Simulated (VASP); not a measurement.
# B (I4/mmm) in VASP: single point with LDA

Aim: the single point of B with LDA.

All numbers are computed with VASP 6.6.1; they aren't measurements. Logs are shortened: lines on timing, memory, paths and dates and some standing lists are left out, and cuts for length are marked.

### 1 The cell of the first run

The structure is tetragonal, space group I4/mmm (No. 139). Conventional cell: a = 3.915 Å, b = 3.915 Å, c = 11.250 Å, α = 90.00°, β = 90.00°, γ = 90.00°. Within 4.2 Å of B (site symmetry 4mm) lie 9 B at 3.17 to 4.07 Å.

### 2 Single point, LDA

INCAR

```
SYSTEM = B
ALGO = Normal ; EDIFF = 1E-6
ENCUT = 500 ; GGA_COMPAT = .False.
ISIF = 2 ; ISMEAR = -1
LASPH = .True. ; LCHARG = .False.
LREAL = .False. ; LWAVE = .False.
NBANDS = 10 ; NELM = 120
PREC = Accurate ; SIGMA = 0.05
```

KPOINTS

```
k-points
0
Gamma
  8 8 8
  0 0 0
```

POSCAR

```
B
1.0
   -1.9575000000      1.9575000000      5.6250000000
    1.9575000000     -1.9575000000      5.6250000000
    1.9575000000      1.9575000000     -5.6250000000
B
2
Direct
    0.3190000000      0.3190000000      0.0000000000
    0.6810000000      0.6810000000      0.0000000000
```

Potentials or basis: VASP PAW LDA potentials, release 64 (B).

Launch:

```console
cat potpaw_LDA.64/B/POTCAR > POTCAR
mpirun -np 1 vasp_std > vasp.out
```

OUTCAR:

```text
SYSTEM = B
   EDIFF = 1E-6
   ENCUT = 500
   ISIF = 2
   ISMEAR = -1
   LASPH = .True.
   LREAL = .False.
   NELM = 120
   PREC = Accurate

 ion  position               nearest neighbor table
   1  0.319  0.319  0.000-
   2  0.681  0.681  0.000-

  LATTYP: Found a body centered tetragonal cell.
 ALAT       =     3.9150000000
 C/A-ratio  =     2.8735632184

  Lattice vectors:

 A1 = (  -1.9575000000,   1.9575000000,   5.6250000000)
 A2 = (   1.9575000000,  -1.9575000000,   5.6250000000)
 A3 = (   1.9575000000,   1.9575000000,  -5.6250000000)

Analysis of symmetry for initial positions (statically):
=====================================================================
 Subroutine PRICEL returns:
 Original cell was already a primitive cell.

 Routine SETGRP: Setting up the symmetry group for a
 body centered tetragonal supercell.

 Subroutine GETGRP returns: Found 16 space group operations
 (whereof 16 operations were pure point group operations)
 out of a pool of 16 trial point group operations.

The static configuration has the point symmetry D_4h.

Analysis of symmetry for dynamics (positions and initial velocities):
=====================================================================
 Subroutine PRICEL returns:
 Original cell was already a primitive cell.

 Routine SETGRP: Setting up the symmetry group for a
 body centered tetragonal supercell.

 Subroutine GETGRP returns: Found 16 space group operations
 (whereof 16 operations were pure point group operations)
 out of a pool of 16 trial point group operations.

The dynamic configuration has the point symmetry D_4h.

 Subroutine INISYM returns: Found 16 space group operations
 (whereof 16 operations are pure point group operations),
 and found     1 'primitive' translations

----------------------------------------------------------------------------------------

                                     Primitive cell

  volume of cell :      86.2156

  direct lattice vectors                    reciprocal lattice vectors
    -1.957500000  1.957500000  5.625000000     0.000000000  0.255427842  0.088888889
     1.957500000 -1.957500000  5.625000000     0.255427842  0.000000000  0.088888889
     1.957500000  1.957500000 -5.625000000     0.255427842  0.255427842  0.000000000

  length of vectors
     6.269309172  6.269309172  6.269309172     0.270452615  0.270452615  0.361229518

  position of ions in fractional coordinates (direct lattice)
     0.319000000  0.319000000  0.000000000
     0.681000000  0.681000000  0.000000000

  ion indices of the primitive-cell ions
   primitive index   ion index
                 1           1
                 2           2

----------------------------------------------------------------------------------------

 KPOINTS: k-points

Automatic generation of k-mesh.
 Grid dimensions read from file:
 generate k-points for:    8    8    8

 Generating k-lattice:

  Cartesian coordinates                     Fractional coordinates (reciprocal lattice)
     0.000000000  0.031928480  0.011111111     0.125000000  0.000000000  0.000000000
     0.031928480  0.000000000  0.011111111     0.000000000  0.125000000  0.000000000
     0.031928480  0.031928480  0.000000000     0.000000000  0.000000000  0.125000000

  Length of vectors
     0.033806577  0.033806577  0.045153690

  Shift w.r.t. Gamma in fractional coordinates (k-lattice)
     0.000000000  0.000000000  0.000000000

 Subroutine IBZKPT returns following result:
 ===========================================

 Found     59 irreducible k-points:

 Following reciprocal coordinates:
            Coordinates               Weight
  0.000000  0.000000  0.000000      1.000000
  0.125000  0.000000  0.000000      8.000000
  0.250000  0.000000  0.000000      8.000000
  0.375000  0.000000  0.000000      8.000000
  0.500000  0.000000  0.000000      4.000000
  0.125000  0.125000  0.000000      8.000000
[... 16 lines left out ...]
  0.250000  0.125000  0.125000     16.000000
  0.375000  0.125000  0.125000      8.000000
 [... further k-points ...]
   k-points           NKPTS =     59   k-points in BZ     NKDIM =     59   number of bands    NBANDS=     10
   number of dos      NEDOS =    301   number of ions     NIONS =      2
   total plane-waves  NPLWV = 110592
   dimension x,y,z NGX =    48 NGY =   48 NGZ =   48
   dimension x,y,z NGXF=    96 NGYF=   96 NGZF=   96
   ions per type =               2
   NGX,Y,Z   is equivalent  to a cutoff of  12.73, 12.73, 12.73 a.u.
   NGXF,Y,Z  is equivalent  to a cutoff of  25.46, 25.46, 25.46 a.u.
 SYSTEM =  B
   PREC   = accura    normal or accurate (medium, high low for compatibility)
   ISTART =      0    job   : 0-new  1-cont  2-samecut
   ICHARG =      2    charge: 1-file 2-atom 10-const
   ISPIN  =      1    spin polarized calculation?
   LNONCOLLINEAR =      F non collinear calculations
   LSORBIT =      F    spin-orbit coupling
   LASPH  =      T    aspherical Exc in radial PAW
   ENCUT  =  500.0 eV  36.75 Ry    6.06 a.u.  11.43 11.43 11.43*2*pi/ulx,y,z
   NELM   =    120;   NELMIN=  2; NELMDL= -5     # of ELM steps
   EDIFF  = 0.1E-05   stopping-criterion for ELM
   LREAL  =      F    real-space projection
   EDIFFG = 0.1E-04   stopping-criterion for IOM
   NSW    =      0    number of steps for IOM
   IBRION =     -1    ionic relax: 0-MD 1-quasi-New 2-CG
   NFREE  =      0    steps in history (QN), initial steepest desc. (CG)
   ISIF   =      2    stress and relaxation
   ISYM   =      2    0-nonsym 1-usesym 2-fastsym
   POTIM  = 0.5000    time-step for ionic-motion
   TEBEG  =    0.0;   TEEND  =   0.0 temperature during run
   PSTRESS=    0.0 pullay stress
   NELECT =       6.0000    total number of electrons
   NUPDOWN=      -1.0000    fix difference up-down
   EMIN   =  10.00;   EMAX   =-10.00  energy-range for DOS
   EFERMI =   0.00;   METHOD = LEGACY
   ISMEAR =    -1;   SIGMA  =   0.05  broadening in eV -4-tet -1-fermi 0-gaus
   EFERMI_NEDOS =   21; number of points for ismear=-14 and -15
   IALGO  =     38    algorithm
   IMIX   =      4    mixing-type and parameters
     AMIX     =   0.40;   BMIX     =  1.00
     AMIX_MAG =   1.60;   BMIX_MAG =  1.00
  volume/ion in A,a.u.               =      43.11       290.91
  Fermi-wavevector in a.u.,A,eV,Ry     =   0.673385  1.272513  6.169520  0.453447
  Thomas-Fermi vector in A             =   1.749788
   LORBIT       =      0    0 simple, 1 ext, 2 COOP (PROOUT), +10 PAW based schemes
   GGA     = CA    functional components
   LHFCALC =     F    Hartree Fock is set to
   AEXX    =    0.0000 exact exchange contribution
   IVDW    =     0    specifies the selected vdW correction
   LEPSILON=     F    determine dielectric tensor
   LRPA    =     F    only Hartree local field effects (RPA)
 non-spin polarized calculation
  energy-cutoff  :      500.00
  volume of cell :       86.22
 maximum number of plane-waves:      2210
 NGX is ok and might be reduce to    48

 number of electron       6.0000000 magnetization

 Free energy of the ion-electron system (eV)
  ---------------------------------------------------
  ext. energy  EPLUGINS =         0.00000000
  ---------------------------------------------------
  free energy    TOTEN  =        -3.56657909 eV

  energy without entropy =       -3.54345716  energy(sigma->0) =       -3.55501813

 E-fermi :  -2.6229     XC(G=0):  -5.8906

 val. band max:       -2.6348243429   @ k =   0.5000   0.0000   0.0000
 cond. band min:      -2.6077956736   @ k =   0.2500   0.2500   0.0000
 fundamental gap:      0.0270286693
 Fermi energy:        -2.6229434884

 k-point     1 :       0.0000    0.0000    0.0000
  band No.  band energies     occupation
      1      -8.9821      2.00000
      2      -6.0063      2.00000
      3      -2.1978      0.00041
      4      -1.5162      0.00000
      5      -1.5162      0.00000
      6      -0.8089      0.00000
      7       0.4594      0.00000
      8       0.4594      0.00000
      9       3.3708      0.00000
     10       6.0504      0.00000

 k-point     2 :       0.1250    0.0000    0.0000
  band No.  band energies     occupation
      1      -8.8701      2.00000
      2      -6.0624      2.00000
      3      -2.1884      0.00034
      4      -1.9831      0.00001
      5      -1.4366      0.00000
      6      -0.4370      0.00000
      7       0.1894      0.00000
      8       0.4064      0.00000
      9       3.5630      0.00000
     10       6.3674      0.00000

 k-point     3 :       0.2500    0.0000    0.0000
  band No.  band energies     occupation
      1      -8.5423      2.00000
      2      -6.2819      2.00000
      3      -2.6993      1.64330
      4      -2.0545      0.00002
      5      -1.2078      0.00000
      6      -0.2780      0.00000
      7      -0.0339      0.00000
      8       0.2357      0.00000
      9       3.8936      0.00000
     10       6.4861      0.00000

 k-point     4 :       0.3750    0.0000    0.0000
  band No.  band energies     occupation
      1      -8.0286      2.00000
      2      -6.7437      2.00000
      3      -2.9503      1.99714
      4      -2.3189      0.00456
      5      -0.8617      0.00000
      6      -0.3090      0.00000
      7      -0.0615      0.00000
      8       0.1139      0.00000
      9       4.0009      0.00000
     10       6.1598      0.00000

 k-point     5 :       0.5000    0.0000    0.0000
  band No.  band energies     occupation
      1      -7.4584      2.00000
      2      -7.3128      2.00000
      3      -2.8614      1.98318
      4      -2.6348      1.11825
      5      -0.4849      0.00000
      6      -0.4210      0.00000
      7      -0.1750      0.00000
      8       0.1113      0.00000
      9       3.9420      0.00000
     10       6.0546      0.00000

 k-point     6 :       0.1250    0.1250    0.0000
  band No.  band energies     occupation
      1      -8.7504      2.00000
      2      -6.1331      2.00000
      3      -2.2182      0.00061
      4      -1.8809      0.00000
      5      -1.8323      0.00000
      6      -0.1530      0.00000
      7       0.0290      0.00000
      8       0.3397      0.00000
      9       3.7030      0.00000
     10       6.7000      0.00000
[... 183 lines left out ...]
 k-point    21 :       0.5000    0.5000    0.0000
  band No.  band energies     occupation
      1      -6.8098      2.00000
      2      -6.6566      2.00000
      3      -3.4203      2.00000
      4      -3.3087      2.00000
      5      -1.5421      0.00000
      6      -0.9215      0.00000
      7      -0.4577      0.00000
      8      -0.1172      0.00000
      9       4.8876      0.00000
     10       6.0114      0.00000

 k-point    22 :       0.1250    0.1250    0.1250
  band No.  band energies     occupation
      1      -8.1437      2.00000
      2      -6.3309      2.00000
      3      -2.5731      0.53877
      4      -2.2760      0.00194
      5      -1.9909      0.00001
      6      -0.8032      0.00000
      7       0.0189      0.00000
      8       0.4731      0.00000
      9       3.8159      0.00000
     10       6.8819      0.00000

 k-point    23 :       0.2500    0.1250    0.1250
  band No.  band energies     occupation
      1      -7.6689      2.00000
      2      -6.6051      2.00000
      3      -2.8907      1.99059
      4      -2.4417      0.05193
      5      -1.8702      0.00000
      6      -0.9844      0.00000
      7      -0.0542      0.00000
      8       0.4125      0.00000
      9       4.0823      0.00000
     10       6.3550      0.00000

 k-point    24 :       0.3750    0.1250    0.1250
  band No.  band energies     occupation
      1      -7.1767      2.00000
      2      -7.0298      2.00000
      3      -2.8335      1.97075
      4      -2.7798      1.91674
      5      -1.6091      0.00000
      6      -1.1772      0.00000
      7       0.1192      0.00000
      8       0.1874      0.00000
      9       4.3591      0.00000
     10       5.9361      0.00000

 [... further k-points ...]

------------------------ aborting loop because EDIFF is reached ----------------------------------------

  FORCE on cell =-STRESS in cart. coord.  units (eV):
  Direction    XX          YY          ZZ          XY          YZ          ZX
  --------------------------------------------------------------------------------------
  -------------------------------------------------------------------------------------
  Total       -4.2142134     -4.2142134     -2.5708585      0.0000000      0.0000000      0.0000000
  in kB      -78.3142960    -78.3142960    -47.7752200      0.0000000      0.0000000      0.0000000
  external PRESSURE =     -68.1346040 kB  Pullay stress =       0.0000000 kB

 VOLUME and BASIS-vectors are now :
 -----------------------------------------------------------------------------
  energy-cutoff  :      500.00
  volume of cell :       86.22
      direct lattice vectors                 reciprocal lattice vectors
    -1.957500000  1.957500000  5.625000000     0.000000000  0.255427842  0.088888889
     1.957500000 -1.957500000  5.625000000     0.255427842  0.000000000  0.088888889
     1.957500000  1.957500000 -5.625000000     0.255427842  0.255427842  0.000000000

 POSITION                                       TOTAL-FORCE (eV/Angst)
 -----------------------------------------------------------------------------------
      0.00000      0.00000      3.58875         0.000000      0.000000     -1.130481
      0.00000      0.00000      7.66125        -0.000000     -0.000000      1.130481
 -----------------------------------------------------------------------------------
    total drift:                               -0.000000     -0.000000     -0.000000

  FREE ENERGIE OF THE ION-ELECTRON SYSTEM (eV)
  ---------------------------------------------------
  free  energy   TOTEN  =        -3.5665790872 eV

  energy  without entropy=       -3.5434571635  energy(sigma->0) =       -3.55501813
```

Run time: 31 s. Hardware: 1 thread of Intel Xeon 8481C, shared host; peak memory 0.24 GiB.

What came out:

```yaml
Free_energy: -3.5666 eV
Pressure: -6.8 GPa
Largest_force: 1.130 eV/Å
Band_gap_on_the_k_mesh: zero (bands 3 and 4 overlap by 1.79 eV)
```

Forces in eV/Å, atoms in the order of the input:
```
B    0.000  0.000 -1.130
B    0.000  0.000  1.130
```

Levels at points of the mesh, in eV from the Fermi level:
```tsv
k point	band 1	band 2	band 3	band 4	band 5	band 6	band 7	band 8
(0.00, 0.00, 0.00)	-6.36	-3.38	0.43	1.11	1.11	1.81	3.08	3.08
(0.50, 0.00, 0.00)	-4.84	-4.69	-0.24	-0.01	2.14	2.20	2.45	2.73
(0.50, 0.50, 0.00)	-4.19	-4.03	-0.80	-0.69	1.08	1.70	2.17	2.51
(0.50, 0.50, 0.50)	-6.22	-3.82	1.04	1.04	1.11	1.54	3.20	3.20
```

Caveat: the cell stands under tension; the nearest neighbours stand farther apart than a usual bond; forces of over 1 eV/Å act on the atoms, so gaps and moduli don't describe the material at rest.

The gap in the log of VASP goes by the Fermi energy; the results here count the filled bands.